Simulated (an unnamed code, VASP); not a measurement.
Two plane-wave programs on TiO2

```
CELL_PARAMETERS angstrom
-2.68476 2.68476 0.02016
-2.68476 -2.68476 0.02016
-0.73303 -0.80543 9.66593
ATOMIC_POSITIONS crystal
Ti 0.00001 0.98749 0.87500
Ti 0.50001 0.63749 0.37500
Ti 0.49999 0.21251 0.12500
Ti 0.99999 0.56251 0.62500
O 0.00000 0.22567 0.08113
O 0.50000 0.57567 0.58113
O 0.50000 0.97433 0.91887
O 0.00000 0.62433 0.41887
O 0.49999 0.69934 0.16887
O 0.99999 0.04934 0.66887
O 0.00001 0.50066 0.83113
O 0.50001 0.15066 0.33113
```

Alike in both runs: task single point; functional r2SCAN; k mesh 6 × 6 × 3; occupations gaussian, width 0.05 eV; no spin polarisation; Hubbard terms Ti d U = 4.0 eV.

```csv
,VASP,unnamed code
version,VASP 6.6.1,unnamed code
potentials or method,"VASP PAW PBE potentials, release 64 (Ti_sv, O)","scalar-relativistic, plane waves, PAW"
plane-wave cutoff (eV),520,500
valence electrons in the cell,96,96
```

The unnamed code gave:

```
gap on the k mesh at the Fermi level (eV)                     : 2.88
least direct gap on the mesh (eV)                             : 3.27
pressure (GPa)                                                : -3.7
traceless stress, the component that is largest in VASP (GPa) : 3.41
rms of the force components (eV/Å)                            : 0.350
```

Question: Estimate VASP's values.

Answer: gap on the k mesh at the Fermi level (eV): 2.98; least direct gap on the mesh (eV): 3.37; pressure (GPa): 1.1; traceless stress, the component that is largest in VASP (GPa): 3.38; rms of the force components (eV/Å): 0.329.

VASP's potentials were made for PBE, not for r2SCAN. The programs project onto different local orbitals, so the same U acts differently, and such runs can settle in different states. Atom by atom the forces differ by 0.102 eV/Å (rms over components). The unnamed code's warnings: near symmetry operations not taken.

Time and hardware:

- unnamed code: 54 s of wall time on 2 threads of an Arm Neoverse V2, started by `dft run input.yaml --threads 2 --pin off --max-ram 5120MiB --backend cpu --events-out ev --progress --plain --runs-dir out`.

Each run was timed once on a host shared with other jobs, which can slow it. A time includes anything else that the run computed. The unnamed code was a development build. These times show the scale of the cost.
